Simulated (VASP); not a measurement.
# BP (an interface model) in VASP: single point with PBE

Aim: the single point of BP (an interface model) with PBE.

Everything below comes from runs of VASP 6.6.1. Logs are shortened: lines on timing, memory, paths and dates and some standing lists are left out, and cuts for length are marked.

### 1 The cell of the first run

The cell holds layers of an interface, 24 atoms: a = 3.216 Å, b = 7.878 Å, c = 11.141 Å, α = 90.00°, β = 90.00°, γ = 90.00°.

### 2 Single point, PBE

File INCAR:

```
PREC = Accurate
ENCUT = 520
EDIFF = 1E-6
ISMEAR = 0
SIGMA = 0.05
LREAL = Auto
LASPH = T
NELM = 80
ALGO = Normal
ISIF = 2
LWAVE = F
LCHARG = F
GGA = PE
NBANDS = 66
```

File KPOINTS:

```
regular mesh
0
Gamma
  8 4 3
```

File POSCAR:

```
BP
1.0
    3.2161365011      0.0000000000      0.0000000000
    0.0000000000      7.8778933708      0.0000000000
    0.0000000000      0.0000000000     11.1410236479
B P
12 12
Direct
    0.0000000000      0.0000000000      0.0000000000
    0.0000000000      0.3333333333      0.3333333333
    0.0000000000      0.6666666667      0.1666666667
    0.5000000000      0.0000000000      0.2500000000
    0.5000000000      0.3333333333      0.0833333333
    0.5000000000      0.6666666667      0.4166666667
    0.5000000000      0.7500000000      0.7500000000
    0.5000000000      0.0833333333      0.5833333333
    0.5000000000      0.4166666667      0.9166666667
    1.0000000000      0.7500000000      0.5000000000
    0.0000000000      0.0833333333      0.8333333333
    0.0000000000      0.4166666667      0.6666666667
    0.5000000000      0.7500000000      0.2500000000
    0.5000000000      0.0833333333      0.0833333333
    0.5000000000      0.4166666667      0.4166666667
    1.0000000000      0.7500000000      0.0000000000
    0.0000000000      0.0833333333      0.3333333333
    0.0000000000      0.4166666667      0.1666666667
    1.0000000000      0.0000000000      0.5000000000
    0.0000000000      0.3333333333      0.8333333333
    0.0000000000      0.6666666667      0.6666666667
    0.5000000000      0.0000000000      0.7500000000
    0.5000000000      0.3333333333      0.5833333333
    0.5000000000      0.6666666667      0.9166666667
```

Potentials or basis: VASP PAW PBE potentials, release 64 (B, P).

On the command line:

```console
cat potpaw_PBE.64/B/POTCAR potpaw_PBE.64/P/POTCAR > POTCAR
mpirun -np 1 vasp_std > vasp.out
```

OUTCAR:

```text
PREC = Accurate
   ENCUT = 520
   EDIFF = 1E-6
   ISMEAR = 0
   LREAL = Auto
   LASPH = T
   NELM = 80
   ISIF = 2
   GGA = PE

 ion  position               nearest neighbor table
   1  0.000  0.000  0.000-  14 1.97  14 1.97  16 1.97  11 1.97
   2  0.000  0.333  0.333-  18 1.97  17 1.97  15 1.97  15 1.97
   3  0.000  0.667  0.167-  13 1.97  13 1.97  18 1.97  16 1.97
   4  0.500  0.000  0.250-  17 1.97  17 1.97  13 1.97  14 1.97
   5  0.500  0.333  0.083-   9 1.97  14 1.97  18 1.97  18 1.97
   6  0.500  0.667  0.417-  10 1.97  10 1.97  15 1.97  13 1.97
[... 16 lines left out ...]
  23  0.500  0.333  0.583-  15 1.97   8 1.97  12 1.97  12 1.97
  24  0.500  0.667  0.917-  16 1.97  16 1.97   9 1.97   7 1.97

  LATTYP: Found a simple orthorhombic cell.
 ALAT       =     3.2161365011
 B/A-ratio  =     2.4494897428
 C/A-ratio  =     3.4641016151

  Lattice vectors:

 A1 = (   3.2161365011,   0.0000000000,   0.0000000000)
 A2 = (   0.0000000000,   7.8778933708,   0.0000000000)
 A3 = (   0.0000000000,   0.0000000000,  11.1410236479)

Analysis of symmetry for initial positions (statically):
=====================================================================
 Subroutine PRICEL returns:
 Original cell was already a primitive cell.

 Routine SETGRP: Setting up the symmetry group for a
 simple orthorhombic supercell.

 Subroutine GETGRP returns: Found  4 space group operations
 (whereof  2 operations were pure point group operations)
 out of a pool of  8 trial point group operations.

The static configuration has the point symmetry C_1h.
 The point group associated with its full space group is C_2h.

Analysis of symmetry for dynamics (positions and initial velocities):
=====================================================================
 Subroutine PRICEL returns:
 Original cell was already a primitive cell.

 Routine SETGRP: Setting up the symmetry group for a
 simple orthorhombic supercell.

 Subroutine GETGRP returns: Found  4 space group operations
 (whereof  2 operations were pure point group operations)
 out of a pool of  8 trial point group operations.

The dynamic configuration has the point symmetry C_1h.
 The point group associated with its full space group is C_2h.

 Subroutine INISYM returns: Found  4 space group operations
 (whereof  2 operations are pure point group operations),
 and found     1 'primitive' translations

----------------------------------------------------------------------------------------

                                     Primitive cell

  volume of cell :     282.2732

  direct lattice vectors                    reciprocal lattice vectors
     3.216136501  0.000000000  0.000000000     0.310932076  0.000000000  0.000000000
     0.000000000  7.877893371  0.000000000     0.000000000  0.126937489  0.000000000
     0.000000000  0.000000000 11.141023648     0.000000000  0.000000000  0.089758359

  length of vectors
     3.216136501  7.877893371 11.141023648     0.310932076  0.126937489  0.089758359

  position of ions in fractional coordinates (direct lattice)
     0.000000000  0.000000000  0.000000000
     0.000000000  0.333333333  0.333333333
     0.000000000  0.666666667  0.166666667
     0.500000000  0.000000000  0.250000000
     0.500000000  0.333333333  0.083333333
     0.500000000  0.666666667  0.416666667
[... 16 lines left out ...]
     0.500000000  0.333333333  0.583333333
     0.500000000  0.666666667  0.916666667

  ion indices of the primitive-cell ions
   primitive index   ion index
                 1           1
                 2           2
                 3           3
                 4           4
                 5           5
                 6           6
[... 16 lines left out ...]
                23          23
                24          24

----------------------------------------------------------------------------------------

 KPOINTS: regular mesh

Automatic generation of k-mesh.
 Grid dimensions read from file:
 generate k-points for:    8    4    3

 Generating k-lattice:

  Cartesian coordinates                     Fractional coordinates (reciprocal lattice)
     0.038866510  0.000000000  0.000000000     0.125000000  0.000000000  0.000000000
     0.000000000  0.031734372  0.000000000     0.000000000  0.250000000  0.000000000
     0.000000000  0.000000000  0.029919453     0.000000000  0.000000000  0.333333333

  Length of vectors
     0.038866510  0.031734372  0.029919453

  Shift w.r.t. Gamma in fractional coordinates (k-lattice)
     0.000000000  0.000000000  0.000000000

 Subroutine IBZKPT returns following result:
 ===========================================

 Found     35 irreducible k-points:

 Following reciprocal coordinates:
            Coordinates               Weight
  0.000000  0.000000  0.000000      1.000000
  0.125000  0.000000  0.000000      2.000000
  0.250000  0.000000  0.000000      2.000000
  0.375000  0.000000  0.000000      2.000000
  0.500000  0.000000  0.000000      1.000000
  0.000000  0.250000  0.000000      2.000000
[... 16 lines left out ...]
  0.125000  0.250000  0.333333      4.000000
 -0.125000  0.250000 -0.333333      4.000000
 [... further k-points ...]
   k-points           NKPTS =     35   k-points in BZ     NKDIM =     35   number of bands    NBANDS=     66
   number of dos      NEDOS =    301   number of ions     NIONS =     24
   total plane-waves  NPLWV = 120960
   dimension x,y,z NGX =    24 NGY =   60 NGZ =   84
   dimension x,y,z NGXF=    48 NGYF=  120 NGZF=  168
   ions per type =              12  12
   NGX,Y,Z   is equivalent  to a cutoff of  12.41, 12.66, 12.53 a.u.
   NGXF,Y,Z  is equivalent  to a cutoff of  24.81, 25.32, 25.07 a.u.
 SYSTEM =  unknown system
   PREC   = accura    normal or accurate (medium, high low for compatibility)
   ISTART =      0    job   : 0-new  1-cont  2-samecut
   ICHARG =      2    charge: 1-file 2-atom 10-const
   ISPIN  =      1    spin polarized calculation?
   LNONCOLLINEAR =      F non collinear calculations
   LSORBIT =      F    spin-orbit coupling
   LASPH  =      T    aspherical Exc in radial PAW
   ENCUT  =  520.0 eV  38.22 Ry    6.18 a.u.   5.98 14.65 20.71*2*pi/ulx,y,z
   NELM   =     80;   NELMIN=  2; NELMDL= -5     # of ELM steps
   EDIFF  = 0.1E-05   stopping-criterion for ELM
   LREAL  =      T    real-space projection
   EDIFFG = 0.1E-04   stopping-criterion for IOM
   NSW    =      0    number of steps for IOM
[... 5 lines left out ...]
   TEBEG  =    0.0;   TEEND  =   0.0 temperature during run
   PSTRESS=    0.0 pullay stress
   NELECT =      96.0000    total number of electrons
   NUPDOWN=      -1.0000    fix difference up-down
   EMIN   =  10.00;   EMAX   =-10.00  energy-range for DOS
   EFERMI =   0.00;   METHOD = LEGACY
   ISMEAR =     0;   SIGMA  =   0.05  broadening in eV -4-tet -1-fermi 0-gaus
   EFERMI_NEDOS =   21; number of points for ismear=-14 and -15
   IALGO  =     38    algorithm
   IMIX   =      4    mixing-type and parameters
     AMIX     =   0.40;   BMIX     =  1.00
     AMIX_MAG =   1.60;   BMIX_MAG =  1.00
  volume/ion in A,a.u.               =      11.76        79.37
  Fermi-wavevector in a.u.,A,eV,Ry     =   1.142726  2.159439 17.766789  1.305822
  Thomas-Fermi vector in A             =   2.279423
   LORBIT       =      0    0 simple, 1 ext, 2 COOP (PROOUT), +10 PAW based schemes
   GGA     = PE    functional components
   LHFCALC =     F    Hartree Fock is set to
   AEXX    =    0.0000 exact exchange contribution
   IVDW    =     0    specifies the selected vdW correction
   LEPSILON=     F    determine dielectric tensor
   LRPA    =     F    only Hartree local field effects (RPA)
 non-spin polarized calculation
 Gauss-broadening in eV      SIGMA  =   0.05
  energy-cutoff  :      520.00
  volume of cell :      282.27
 maximum number of plane-waves:      7664
   NGX = 11   NGY = 29   NGZ = 41

 number of electron      95.9999991 magnetization

 Free energy of the ion-electron system (eV)
  ---------------------------------------------------
  ext. energy  EPLUGINS =         0.00000000
  ---------------------------------------------------
  free energy    TOTEN  =      -149.59419060 eV

  energy without entropy =     -149.59419060  energy(sigma->0) =     -149.59419060

 E-fermi :   7.7749     XC(G=0): -10.8845

 val. band max:        7.5368926316   @ k =   0.1250   0.0000   0.3333
 cond. band min:       8.0002004507   @ k =   0.0000   0.0000   0.3333
 fundamental gap:      0.4633078191
 Fermi energy:         7.7748500165

 k-point     1 :       0.0000    0.0000    0.0000
  band No.  band energies     occupation
      1      -9.2047      2.00000
      2      -8.4517      2.00000
      3      -7.3359      2.00000
      4      -6.8415      2.00000
      5      -6.2291      2.00000
      6      -5.5828      2.00000
[... 52 lines left out ...]
     59      11.0199      0.00000
     60      11.1114      0.00000

 k-point     2 :       0.1250    0.0000    0.0000
  band No.  band energies     occupation
      1      -9.0049      2.00000
      2      -8.2800      2.00000
      3      -7.1752      2.00000
      4      -6.6751      2.00000
      5      -6.0566      2.00000
      6      -5.4102      2.00000
[... 52 lines left out ...]
     59      11.4459      0.00000
     60      11.5937      0.00000

 k-point     3 :       0.2500    0.0000    0.0000
  band No.  band energies     occupation
      1      -8.4104      2.00000
      2      -7.7825      2.00000
      3      -6.7355      2.00000
      4      -6.1917      2.00000
      5      -5.5605      2.00000
      6      -4.9111      2.00000
[... 1312 lines left out ...]
     59      11.2219      0.00000
     60      11.3454      0.00000

 k-point    24 :      -0.1250    0.2500   -0.3333
  band No.  band energies     occupation
      1      -8.9799      2.00000
      2      -8.2677      2.00000
      3      -7.2641      2.00000
      4      -6.6137      2.00000
      5      -6.1312      2.00000
      6      -5.6842      2.00000
[... 52 lines left out ...]
     59      11.3666      0.00000
     60      11.4964      0.00000

 [... further k-points ...]

 [bands above 60 left out]

------------------------ aborting loop because EDIFF is reached ----------------------------------------

  FORCE on cell =-STRESS in cart. coord.  units (eV):
  Direction    XX          YY          ZZ          XY          YZ          ZX
  --------------------------------------------------------------------------------------
  -------------------------------------------------------------------------------------
  Total        8.0081835      0.4200489      9.9546352      0.0000000     -1.2013502      0.0000000
  in kB       45.4542955      2.3841897     56.5023180      0.0000000     -6.8188407      0.0000000
  external PRESSURE =      34.7802678 kB  Pullay stress =       0.0000000 kB

 VOLUME and BASIS-vectors are now :
 -----------------------------------------------------------------------------
  energy-cutoff  :      520.00
  volume of cell :      282.27
      direct lattice vectors                 reciprocal lattice vectors
     3.216136501  0.000000000  0.000000000     0.310932076  0.000000000  0.000000000
     0.000000000  7.877893371  0.000000000     0.000000000  0.126937489  0.000000000
     0.000000000  0.000000000 11.141023648     0.000000000  0.000000000  0.089758359

 POSITION                                       TOTAL-FORCE (eV/Angst)
 -----------------------------------------------------------------------------------
      0.00000      0.00000      0.00000         0.000000      0.688101     -1.504562
      0.00000      2.62596      3.71367         0.000000     -0.290094      0.319948
      0.00000      5.25193      1.85684         0.000000     -0.244487     -0.020641
      1.60807      0.00000      2.78526         0.000000     -0.287962      0.096754
      1.60807      2.62596      0.92842         0.000000      0.553761     -1.389932
      1.60807      5.25193      4.64209         0.000000      0.977597      1.420458
[... 16 lines left out ...]
      1.60807      2.62596      6.49893         0.000000     -1.519413      4.449050
      1.60807      5.25193     10.21261         0.000000     -3.548140     -4.767763
 -----------------------------------------------------------------------------------
    total drift:                               -0.000000      0.000000      0.000001

  FREE ENERGIE OF THE ION-ELECTRON SYSTEM (eV)
  ---------------------------------------------------
  free  energy   TOTEN  =      -149.5941905985 eV

  energy  without entropy=     -149.5941905985  energy(sigma->0) =     -149.59419060
```

Wall time 15 min (1 thread of Intel Xeon Platinum 8259CL at 2.50GHz (Skylake/Cascade Lake), shared host); peak memory 0.57 GiB.

Results:

```
Free energy            : -149.5942 eV
Pressure               : 3.5 GPa
Largest force          : 5.943 eV/Å
Band gap on the k mesh : 0.46 eV (least direct gap 0.53 eV)
```

Forces on the atoms (eV/Å):
```
B    0.000  0.688 -1.505
B    0.000 -0.290  0.320
B    0.000 -0.244 -0.021
B    0.000 -0.288  0.097
B    0.000  0.554 -1.390
B    0.000  0.978  1.420
B    0.000  0.244  0.021
B    0.000  0.290 -0.320
B    0.000 -0.688  1.505
B    0.000 -0.978 -1.420
B    0.000 -0.554  1.390
B    0.000  0.288 -0.097
P    0.000 -0.189  0.371
P    0.000 -0.037 -0.191
P    0.000  2.254 -4.445
P    0.000  3.548  4.768
P    0.000  1.519 -4.449
P    0.000 -0.251 -0.265
P    0.000 -2.254  4.445
P    0.000  0.037  0.191
P    0.000  0.189 -0.371
P    0.000  0.251  0.265
P    0.000 -1.519  4.449
P    0.000 -3.548 -4.768
```

Levels at points of the mesh, in eV from the valence-band top:
```csv
k point,band 46,band 47,band 48,band 49,band 50,band 51
"(0.00, 0.00, 0.00)",-0.13,-0.12,-0.11,0.58,1.14,1.41
"(0.50, 0.00, 0.00)",-2.16,-1.57,-1.57,1.10,1.10,1.13
"(0.00, 0.50, 0.00)",-0.68,-0.63,-0.17,0.60,1.42,1.63
"(0.50, 0.50, 0.00)",-1.74,-1.55,-1.55,1.48,1.48,1.56
```

Caveat: semilocal functionals underestimate gaps, and a narrow one can read as zero.
